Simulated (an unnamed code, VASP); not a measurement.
# One calculation of Al4Cd, two programs

File INCAR:

```
ALGO = Fast
EDIFF = 1E-7
EDIFFG = -0.04
ENCUT = 600
GGA = PE
IBRION = 2
ISIF = 3
ISMEAR = 0
LASPH = T
LCHARG = F
LREAL = F
LWAVE = F
NELM = 60
NSW = 90
PREC = Accurate
SIGMA = 0.1
```

Contents of KPOINTS:

```
k-points
0
Gamma
  6 6 6
```

The input POSCAR:

```
Al4Cd
1.0
    0.0000000000      3.0285678500      3.0285678500
    3.0285678500      0.0000000000      3.0285678500
    3.0285678500      3.0285678500      0.0000000000
Al Cd
4 1
Direct
    0.8662360800      0.8662360800      0.8662360800
    0.8662360800      0.8662360800      0.4012917500
    0.8662360800      0.4012917500      0.8662360800
    0.4012917500      0.8662360800      0.8662360800
    0.2500000000      0.2500000000      0.2500000000
```

Input for the unnamed code:

```yaml
crystal:
  lattice:
    - [0.0, 3.02856785, 3.02856785]
    - [3.02856785, 0.0, 3.02856785]
    - [3.02856785, 3.02856785, 0.0]
  atoms:
    - { symbol: Al, position: [0.86623608, 0.86623608, 0.86623608] }
    - { symbol: Al, position: [0.86623608, 0.86623608, 0.40129175] }
    - { symbol: Al, position: [0.86623608, 0.40129175, 0.86623608] }
    - { symbol: Al, position: [0.40129175, 0.86623608, 0.86623608] }
    - { symbol: Cd, position: [0.25, 0.25, 0.25] }
basis:
  ecutwfc: 420
kpoints:
  mp_grid: { grid: [6, 6, 6] }
hamiltonian:
  xc: pbe
scf:
  occupations: { method: gaussian, width: 0.1 }
  lower_state_search: "off"
output:
  forces: true
  stress: true
  eigenvalues: true
relax:
  adjacent_minimum: "off"
  f_tol: 0.04
  max_steps: 70
  cell: { stress_tol: 0.4 }
```

Alike in both runs: task relaxation of cell and atoms; functional PBE; k mesh 6 × 6 × 6; occupations gaussian, width 0.1 eV; no spin polarisation.

|  | VASP | unnamed code |
| --- | --- | --- |
| version | VASP 6.6.1 | unnamed code |
| potentials or method | VASP PAW PBE potentials, release 64 (Al, Cd), cutoff 600 eV | scalar-relativistic, plane waves, PAW |
| valence electrons in the cell | 24 | 32 |

```csv
,VASP,unnamed code,unnamed code less VASP
"gap on the k mesh at the Fermi level, each at its own relaxed structure (eV)",none,none,-
relaxed volume (Å³/atom),22.51,22.60,+0.084
relaxed cell length with the largest relative difference (Å),5.420,5.427,+0.0067
```

A gap of «none» marks a metal or a gap that the smearing closes. VASP's potentials hold 24 valence electrons a cell and the unnamed code's 32, so a difference there can come from the potentials and not from the codes.

Noted on VASP's run: the volume moved by over 15 %.

How long it took:

|  | unnamed code | VASP |
| --- | --- | --- |
| wall time | 16 s | not given |
| run on | 1 thread | 1 core |
| processor | Intel Xeon Platinum 8559C (Emerald Rapids) | AMD EPYC 9R45 (Zen 5) |
| launch command | `dft run input.yaml --threads 1 --pin off --max-ram 2048MiB --backend cpu --events-out ev --progress --plain --runs-dir out` | `mpirun -np 1 vasp_std > vasp.out` |

Each time is that of a single run on a host shared with other jobs, which can slow it. The unnamed code's time covers its whole relaxation, of 12 steps. The unnamed code was a development build.
